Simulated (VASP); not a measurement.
# Ti (Fm-3m) in VASP: notebook, part 2 of 2

VASP 6.6.1. The steps go on from the part before.

**4. Single point, PBEsol**

Contents of INCAR:

```
SYSTEM = Ti
PREC     = Accurate       ! precision mode
ENCUT    = 500            ! plane-wave cutoff, eV
EDIFF    = 1E-6           ! SCF threshold, eV
ISMEAR   = 0              ! smearing method
SIGMA    = 0.1            ! smearing width, eV
LREAL    = .FALSE.        ! projectors in reciprocal space
LASPH    = .TRUE.         ! aspherical terms in the spheres
NELM     = 120            ! most SCF steps
ALGO     = Normal         ! electronic algorithm
ISIF     = 2              ! what is computed and relaxed
LWAVE    = .FALSE.        ! write WAVECAR
LCHARG   = .FALSE.        ! write CHGCAR
GGA      = PS             ! functional
NBANDS   = 12             ! bands
GGA_COMPAT= .FALSE.
```

Contents of KPOINTS:

```
regular mesh
0
G
  8 8 8
  0 0 0
```

Contents of POSCAR:

```
Ti
1.0
    0.0000000000      2.0279278336      2.0279278336
    2.0279278336      0.0000000000      2.0279278336
    2.0279278336      2.0279278336      0.0000000000
Ti
1
Direct
    0.0000000000      0.0000000000      0.0000000000
```

Potentials or basis: VASP PAW PBE potentials, release 64 (Ti_sv).

Run with:

```bash
$ cat potpaw_PBE.64/Ti_sv/POTCAR > POTCAR
$ mpirun -np 1 vasp_std > vasp.out
```

OUTCAR:

```text
SYSTEM = Ti
   PREC = Accurate
   ENCUT = 500
   EDIFF = 1E-6
   ISMEAR = 0
   LREAL = .FALSE.
   LASPH = .TRUE.
   NELM = 120
   ISIF = 2
   GGA = PS

 ion  position               nearest neighbor table
   1  0.000  0.000  0.000-

  LATTYP: Found a face centered cubic cell.
 ALAT       =     4.0558556672

  Lattice vectors:

 A1 = (   0.0000000000,   2.0279278336,   2.0279278336)
 A2 = (   2.0279278336,   0.0000000000,   2.0279278336)
 A3 = (   2.0279278336,   2.0279278336,   0.0000000000)

Analysis of symmetry for initial positions (statically):
=====================================================================
 Subroutine PRICEL returns:
 Original cell was already a primitive cell.

 Routine SETGRP: Setting up the symmetry group for a
 face centered cubic supercell.

 Subroutine GETGRP returns: Found 48 space group operations
 (whereof 48 operations were pure point group operations)
 out of a pool of 48 trial point group operations.

The static configuration has the point symmetry O_h .

Analysis of symmetry for dynamics (positions and initial velocities):
=====================================================================
 Subroutine PRICEL returns:
 Original cell was already a primitive cell.

 Routine SETGRP: Setting up the symmetry group for a
 face centered cubic supercell.

 Subroutine GETGRP returns: Found 48 space group operations
 (whereof 48 operations were pure point group operations)
 out of a pool of 48 trial point group operations.

The dynamic configuration has the point symmetry O_h .

 Subroutine INISYM returns: Found 48 space group operations
 (whereof 48 operations are pure point group operations),
 and found     1 'primitive' translations

----------------------------------------------------------------------------------------

                                     Primitive cell

  volume of cell :      16.6797

  direct lattice vectors                    reciprocal lattice vectors
     0.000000000  2.027927834  2.027927834    -0.246557097  0.246557097  0.246557097
     2.027927834  0.000000000  2.027927834     0.246557097 -0.246557097  0.246557097
     2.027927834  2.027927834  0.000000000     0.246557097  0.246557097 -0.246557097

  length of vectors
     2.867923046  2.867923046  2.867923046     0.427049419  0.427049419  0.427049419

  position of ions in fractional coordinates (direct lattice)
     0.000000000  0.000000000  0.000000000

  ion indices of the primitive-cell ions
   primitive index   ion index
                 1           1

----------------------------------------------------------------------------------------

 KPOINTS: regular mesh

Automatic generation of k-mesh.
 Grid dimensions read from file:
 generate k-points for:    8    8    8

 Generating k-lattice:

  Cartesian coordinates                     Fractional coordinates (reciprocal lattice)
    -0.030819637  0.030819637  0.030819637     0.125000000  0.000000000  0.000000000
     0.030819637 -0.030819637  0.030819637     0.000000000  0.125000000  0.000000000
     0.030819637  0.030819637 -0.030819637     0.000000000  0.000000000  0.125000000

  Length of vectors
     0.053381177  0.053381177  0.053381177

  Shift w.r.t. Gamma in fractional coordinates (k-lattice)
     0.000000000  0.000000000  0.000000000

 Subroutine IBZKPT returns following result:
 ===========================================

 Found     29 irreducible k-points:

 Following reciprocal coordinates:
            Coordinates               Weight
  0.000000  0.000000  0.000000      1.000000
  0.125000  0.000000  0.000000      8.000000
  0.250000  0.000000  0.000000      8.000000
  0.375000  0.000000  0.000000      8.000000
  0.500000  0.000000  0.000000      4.000000
  0.125000  0.125000  0.000000      6.000000
[... 16 lines left out ...]
  0.500000  0.250000  0.125000     48.000000
 -0.375000  0.250000  0.125000     24.000000
 [... further k-points ...]
   k-points           NKPTS =     29   k-points in BZ     NKDIM =     29   number of bands    NBANDS=     12
   number of dos      NEDOS =    301   number of ions     NIONS =      1
   total plane-waves  NPLWV =  13824
   dimension x,y,z NGX =    24 NGY =   24 NGZ =   24
   dimension x,y,z NGXF=    48 NGYF=   48 NGZF=   48
   ions per type =               1
   NGX,Y,Z   is equivalent  to a cutoff of  13.91, 13.91, 13.91 a.u.
   NGXF,Y,Z  is equivalent  to a cutoff of  27.82, 27.82, 27.82 a.u.
 SYSTEM =  Ti
   PREC   = accura    normal or accurate (medium, high low for compatibility)
   ISTART =      0    job   : 0-new  1-cont  2-samecut
   ICHARG =      2    charge: 1-file 2-atom 10-const
   ISPIN  =      1    spin polarized calculation?
   LNONCOLLINEAR =      F non collinear calculations
   LSORBIT =      F    spin-orbit coupling
   LASPH  =      T    aspherical Exc in radial PAW
   ENCUT  =  500.0 eV  36.75 Ry    6.06 a.u.   5.23  5.23  5.23*2*pi/ulx,y,z
   NELM   =    120;   NELMIN=  2; NELMDL= -5     # of ELM steps
   EDIFF  = 0.1E-05   stopping-criterion for ELM
   LREAL  =      F    real-space projection
   EDIFFG = 0.1E-04   stopping-criterion for IOM
   NSW    =      0    number of steps for IOM
   IBRION =     -1    ionic relax: 0-MD 1-quasi-New 2-CG
   NFREE  =      0    steps in history (QN), initial steepest desc. (CG)
   ISIF   =      2    stress and relaxation
   ISYM   =      2    0-nonsym 1-usesym 2-fastsym
   POTIM  = 0.5000    time-step for ionic-motion
   TEBEG  =    0.0;   TEEND  =   0.0 temperature during run
   PSTRESS=    0.0 pullay stress
   NELECT =      12.0000    total number of electrons
   NUPDOWN=      -1.0000    fix difference up-down
   EMIN   =  10.00;   EMAX   =-10.00  energy-range for DOS
   EFERMI =   0.00;   METHOD = LEGACY
   ISMEAR =     0;   SIGMA  =   0.10  broadening in eV -4-tet -1-fermi 0-gaus
   EFERMI_NEDOS =   21; number of points for ismear=-14 and -15
   IALGO  =     38    algorithm
   IMIX   =      4    mixing-type and parameters
     AMIX     =   0.40;   BMIX     =  1.00
     AMIX_MAG =   1.60;   BMIX_MAG =  1.00
  volume/ion in A,a.u.               =      16.68       112.56
  Fermi-wavevector in a.u.,A,eV,Ry     =   1.466919  2.772075 29.277709  2.151851
  Thomas-Fermi vector in A             =   2.582599
   LORBIT       =      0    0 simple, 1 ext, 2 COOP (PROOUT), +10 PAW based schemes
   GGA     = PS    functional components
   LHFCALC =     F    Hartree Fock is set to
   AEXX    =    0.0000 exact exchange contribution
   IVDW    =     0    specifies the selected vdW correction
   LEPSILON=     F    determine dielectric tensor
   LRPA    =     F    only Hartree local field effects (RPA)
 non-spin polarized calculation
 Gauss-broadening in eV      SIGMA  =   0.10
  energy-cutoff  :      500.00
  volume of cell :       16.68
 maximum number of plane-waves:       444
 NGX is ok and might be reduce to    24
   NGX = 11   NGY = 11   NGZ = 11

 number of electron      12.0000001 magnetization

 Free energy of the ion-electron system (eV)
  ---------------------------------------------------
  ext. energy  EPLUGINS =         0.00000000
  ---------------------------------------------------
  free energy    TOTEN  =        -8.28255628 eV

  energy without entropy =       -8.27540089  energy(sigma->0) =       -8.27897858

 E-fermi :   8.5529     XC(G=0): -11.8324

 val. band max:        8.4802420712   @ k =  -0.2500   0.2500   0.0000
 cond. band min:       8.5935723162   @ k =   0.2500   0.0000   0.0000
 fundamental gap:      0.1133302450
 Fermi energy:         8.5528930758

 k-point     1 :       0.0000    0.0000    0.0000
  band No.  band energies     occupation
      1     -47.8937      2.00000
      2     -23.7970      2.00000
      3     -23.7970      2.00000
      4     -23.7970      2.00000
      5       2.3381      2.00000
      6       9.4197      0.00000
      7       9.4197      0.00000
      8       9.4197      0.00000
      9      11.1373      0.00000
     10      11.1373      0.00000
     11      24.0143      0.00000
     12      28.6578      0.00000
[... 331 lines left out ...]
 k-point    24 :      -0.3750    0.2500    0.1250
  band No.  band energies     occupation
      1     -47.7229      2.00000
      2     -24.4606      2.00000
      3     -24.0974      2.00000
      4     -23.9587      2.00000
      5       6.8902      2.00000
      6       7.7252      2.00000
      7       8.7996      0.00049
      8      10.1618      0.00000
      9      12.1283      0.00000
     10      14.3883      0.00000
     11      16.9336      0.00000
     12      22.4951      0.00000

 [... further k-points ...]
[... 5 lines left out ...]
  --------------------------------------------------------------------------------------
  -------------------------------------------------------------------------------------
  Total       -0.0355260     -0.0355260     -0.0355260     -0.0000000      0.0000000     -0.0000000
  in kB       -3.4124784     -3.4124784     -3.4124784     -0.0000000      0.0000000     -0.0000000
  external PRESSURE =      -3.4124784 kB  Pullay stress =       0.0000000 kB

 VOLUME and BASIS-vectors are now :
 -----------------------------------------------------------------------------
  energy-cutoff  :      500.00
  volume of cell :       16.68
      direct lattice vectors                 reciprocal lattice vectors
     0.000000000  2.027927834  2.027927834    -0.246557097  0.246557097  0.246557097
     2.027927834  0.000000000  2.027927834     0.246557097 -0.246557097  0.246557097
     2.027927834  2.027927834  0.000000000     0.246557097  0.246557097 -0.246557097

 POSITION                                       TOTAL-FORCE (eV/Angst)
 -----------------------------------------------------------------------------------
      0.00000      0.00000      0.00000         0.000000      0.000000      0.000000
 -----------------------------------------------------------------------------------
    total drift:                                0.000000      0.000000     -0.000000

  FREE ENERGIE OF THE ION-ELECTRON SYSTEM (eV)
  ---------------------------------------------------
  free  energy   TOTEN  =        -8.2825562804 eV

  energy  without entropy=       -8.2754008852  energy(sigma->0) =       -8.27897858
```

Run time: 4.2 s. Hardware: 1 thread of Intel Xeon Platinum 8559C (Emerald Rapids), shared host; peak memory 0.14 GiB.

What came out:

* Free energy: -8.2826 eV
* Pressure: -0.3 GPa
* Band gap on the k mesh: zero (band 6 reaches 9.42 eV, above the bottom of band 7 at 8.13 eV)

Caveat: the PAW data sets were made with another functional, which shifts forces and pressure a little.

**5. Single point, PBEsol**

This run uses another cell than the first one, of 18.22 Å³/atom, 1.092 times its volume.

Contents of INCAR:

```
ALGO     = Normal         # electronic algorithm
EDIFF    = 1E-6           # SCF threshold, eV
ENCUT    = 500            # plane-wave cutoff, eV
GGA      = PS             # functional
GGA_COMPAT= F            
ISIF     = 2              # what is computed and relaxed
ISMEAR   = 0              # smearing method
LASPH    = T              # aspherical terms in the spheres
LCHARG   = F              # write CHGCAR
LREAL    = F              # projectors in reciprocal space
LWAVE    = F              # write WAVECAR
NBANDS   = 12             # bands
NELM     = 120            # most SCF steps
PREC     = Accurate       # precision mode
SIGMA    = 0.1            # smearing width, eV
```

Contents of KPOINTS:

```
k-points
0
Gamma
  8 8 8
```

Contents of POSCAR:

```
Ti
1.0
    0.0000000000      2.0885067041      2.0885067041
    2.0885067041      0.0000000000      2.0885067041
    2.0885067041      2.0885067041      0.0000000000
Ti
1
Direct
    0.0000000000      0.0000000000      0.0000000000
```

Run with:

```bash
$ cat potpaw_PBE.64/Ti_sv/POTCAR > POTCAR
$ mpirun -np 1 vasp_std > vasp.out
```

It took 3.7 s on 1 thread of Intel Xeon Platinum 8559C (Emerald Rapids), shared host; peak memory 0.14 GiB.

Results (log left out):

```
Free energy            : -8.2370 eV
Pressure               : -8.8 GPa
Band gap on the k mesh : zero (band 6 reaches 8.43 eV, above the bottom of band 7 at 7.23 eV)
```

Levels at points of the mesh, in eV from the Fermi level:
| k point | band 4 | band 5 | band 6 | band 7 | band 8 | band 9 |
| --- | --- | --- | --- | --- | --- | --- |
| (0.00, 0.00, 0.00) | -32.62 | -6.01 | 0.80 | 0.80 | 0.80 | 2.32 |
| (0.50, 0.00, 0.00) | -32.69 | -2.52 | 0.51 | 0.69 | 0.69 | 3.33 |
| (0.50, 0.50, 0.00) | -32.82 | -2.45 | -1.63 | 2.60 | 3.32 | 3.60 |

Caveat: the PAW data sets were made with another functional, which shifts forces and pressure a little.

**6. Relaxation of cell and atoms, PBEsol**

This run uses another cell than the first one, of 18.22 Å³/atom, 1.092 times its volume.

Contents of INCAR:

```
SYSTEM = Ti
PREC     = Accurate       ! precision mode
ENCUT    = 500            ! plane-wave cutoff, eV
EDIFF    = 1E-7           ! SCF threshold, eV
ISMEAR   = 0              ! smearing method
SIGMA    = 0.1            ! smearing width, eV
LREAL    = .False.        ! projectors in reciprocal space
LASPH    = .True.         ! aspherical terms in the spheres
NELM     = 120            ! most SCF steps
ALGO     = Normal         ! electronic algorithm
ISIF     = 3              ! what is computed and relaxed
LWAVE    = .False.        ! write WAVECAR
LCHARG   = .False.        ! write CHGCAR
GGA      = PS             ! functional
IBRION   = 2              ! ionic algorithm
NSW      = 80             ! ionic steps
EDIFFG   = -0.05          ! ionic threshold
GGA_COMPAT= .False.      
NELMIN   = 4
```

Contents of KPOINTS:

```
Automatic mesh
0
Gamma
  8 8 8
  0 0 0
```

POSCAR is that of step 5.

Potentials or basis: VASP PAW PBE potentials, release 64 (Ti_sv).

Run with:

```bash
$ cat potpaw_PBE.64/Ti_sv/POTCAR > POTCAR
$ mpirun -np 1 vasp_std > vasp.out
```

Run time: 9.3 s. Hardware: 1 thread of Intel Xeon Platinum 8559C (Emerald Rapids), shared host; peak memory 0.14 GiB.

Results (log left out):

| Property | Result |
| --- | --- |
| Free energy | -8.2833 eV |
| Relaxed volume | 16.64 Å³/atom |
| Relaxed cell | a = 2.866 Å, b = 2.866 Å, c = 2.866 Å, α = 60.00°, β = 60.00°, γ = 60.00° |
| Space group after relaxing (to 0.05 Å) | Fm-3m (No. 225) |
| Energy gained by relaxing | 46.3 meV/atom |
| Ionic steps | 3 |
| Pressure after relaxing | 0.0 GPa |
| Band gap on the k mesh | zero (band 6 reaches 9.44 eV, above the bottom of band 7 at 8.15 eV) |

Step by step:
| step | energy change (eV) | largest force (eV/Å) | pressure (GPa) | volume (Å³) |
| --- | --- | --- | --- | --- |
| 1 | 0.0000 | 0.0000 | -8.78 | 18.22 |
| 2 | -0.0267 | 0.0000 | 7.05 | 15.71 |
| 3 | -0.0463 | 0.0000 | -0.04 | 16.64 |

Final structure:
```
Ti
1.0
     0.00000    2.02646    2.02646
     2.02646    0.00000    2.02646
     2.02646    2.02646    0.00000
Ti
1
Direct
  0.00000 0.00000 0.00000
```

Levels at points of the mesh, in eV from the Fermi level:
| k point | band 3 | band 4 | band 5 | band 6 | band 7 | band 8 | band 9 | band 10 |
| --- | --- | --- | --- | --- | --- | --- | --- | --- |
| (0.00, 0.00, 0.00) | -32.34 | -32.34 | -6.22 | 0.87 | 0.87 | 0.87 | 2.59 | 2.59 |
| (0.50, 0.00, 0.00) | -32.44 | -32.44 | -2.72 | 0.73 | 0.74 | 0.74 | 3.74 | 3.74 |
| (0.50, 0.50, 0.00) | -32.62 | -32.62 | -2.76 | -1.86 | 3.01 | 3.73 | 4.05 | 4.05 |

Caveat: the PAW data sets were made with another functional, which shifts forces and pressure a little.

**7. Summary**

| task | cell | k mesh | cutoff (eV) | gap on the mesh (eV) | pressure (GPa) | relaxed volume (Å³/atom) |
| --- | --- | --- | --- | --- | --- | --- |
| single point | a = 2.868 Å, angles 60.0°, 1 atom | 18 × 18 × 18 | 520 | none | -0.3 | - |
| relaxation of cell and atoms | relaxed from a = 2.868 Å, angles 60.0°, 1 atom | 18 × 18 × 18 | 600 | none | 0.0 | 16.64 |
| single point | a = 2.868 Å, angles 60.0°, 1 atom | 8 × 8 × 8 | 500 | none | -0.3 | - |
| single point | a = 2.954 Å, angles 60.0°, 1 atom | 8 × 8 × 8 | 500 | none | -8.8 | - |
| relaxation of cell and atoms | relaxed from a = 2.954 Å, angles 60.0°, 1 atom | 8 × 8 × 8 | 500 | none | 0.0 | 16.64 |

Alike in all rows: level PBEsol; potentials or basis VASP PAW PBE potentials, release 64 (Ti_sv); no spin polarisation; smearing gaussian 0.1 eV.

Caveats: the PAW data sets were made with another functional, which shifts forces and pressure a little.

Total energies depend on the potentials used, so only differences within one code and one set of settings carry meaning.
